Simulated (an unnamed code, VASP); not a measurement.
# HfN: VASP beside the unnamed code

The input INCAR:

```
ALGO     = Normal         # electronic algorithm
EDIFF    = 1E-7           # SCF threshold, eV
ENCUT    = 520            # plane-wave cutoff, eV
ISIF     = 2              # what is computed and relaxed
ISMEAR   = 0              # smearing method
LASPH    = True           # aspherical terms in the spheres
LCHARG   = True           # write CHGCAR
LELF     = True           # ELF
LREAL    = False          # projectors in reciprocal space
LVHAR    = True         
LWAVE    = False          # write WAVECAR
NBANDS   = 14             # bands
NELM     = 100            # most SCF steps
PREC     = Accurate       # precision mode
SIGMA    = 0.15           # smearing width, eV
```

Contents of KPOINTS:

```
k-points
0
Gamma
  18 18 18
```

Contents of POSCAR:

```
HfN
1.0
    0.0000000000      2.3233347065      2.2339756793
    2.3233347065      0.0000000000      2.2339756793
    2.3233347065      2.3233347065      0.0000000000
Hf N
1 1
Direct
   -0.0015807754      0.0015807754      0.0015807754
    0.5201434601      0.4798565399      0.4798565399
```

Input for the unnamed code:

```yaml
crystal:
  lattice:
    - [0.0, 2.3233347065, 2.2339756793]
    - [2.3233347065, 0.0, 2.2339756793]
    - [2.3233347065, 2.3233347065, 0.0]
  atoms:
    - { symbol: Hf, position: [-0.0015807754, 0.0015807754, 0.0015807754] }
    - { symbol: "N", position: [0.5201434601, 0.4798565399, 0.4798565399] }
basis:
  ecutwfc: 520.0
kpoints:
  mp_grid: { grid: [18, 18, 18] }
hamiltonian:
  xc: lda
  pseudopotentials: { kind: paw, paw: { folder: soft_1 } }
scf:
  occupations: { method: gaussian, width: 0.15 }
output:
  forces: true
  stress: true
  eigenvalues: true
```

Change from the starting cell: mode 4 frozen in at -0.090 Å, equal normal strain along x and y +0.0400.

Alike in both runs: task single point; functional LDA; k mesh 18 × 18 × 18; occupations gaussian, width 0.15 eV; no spin polarisation.

```csv
,VASP,unnamed code
version,VASP 6.6.1,unnamed code
potentials or method,"VASP PAW LDA potentials, release 64 (Hf_pv, N), cutoff 520 eV","scalar-relativistic, plane waves, PAW"
valence electrons in the cell,15,31
```

|  | VASP | unnamed code | unnamed code less VASP |
| --- | --- | --- | --- |
| gap on the k mesh at the Fermi level (eV) | none | none | - |
| pressure (GPa) | -19.3 | -18.1 | +1.21 |
| traceless stress, the component that is largest in VASP (GPa) | 9.35 | 9.33 | -0.020 |
| rms of the force components (eV/Å) | 0.460 | 0.455 | -0.0050 |

LDA's correlation is that of Perdew and Zunger in VASP and of Perdew and Wang (1992) in the unnamed code. Atom by atom the forces differ by 0.005 eV/Å (rms over components). A gap of «none» marks a metal or a gap that the smearing closes. VASP's potentials hold 15 valence electrons a cell and the unnamed code's 31, so a difference there can come from the potentials and not from the codes.

Spin-orbit coupling is off throughout.

How long it took:

- unnamed code: 91 s of wall time on 1 thread of an Arm Neoverse N1, started by `dft run input.yaml --threads 1 --pin off --max-ram 2048MiB --backend cpu --events-out ev --progress --plain --runs-dir out`.

Each run was timed once on a shared host, so it is rough. A run may also have computed things that aren't shown. The unnamed code was a development build. These times show the scale of the cost.
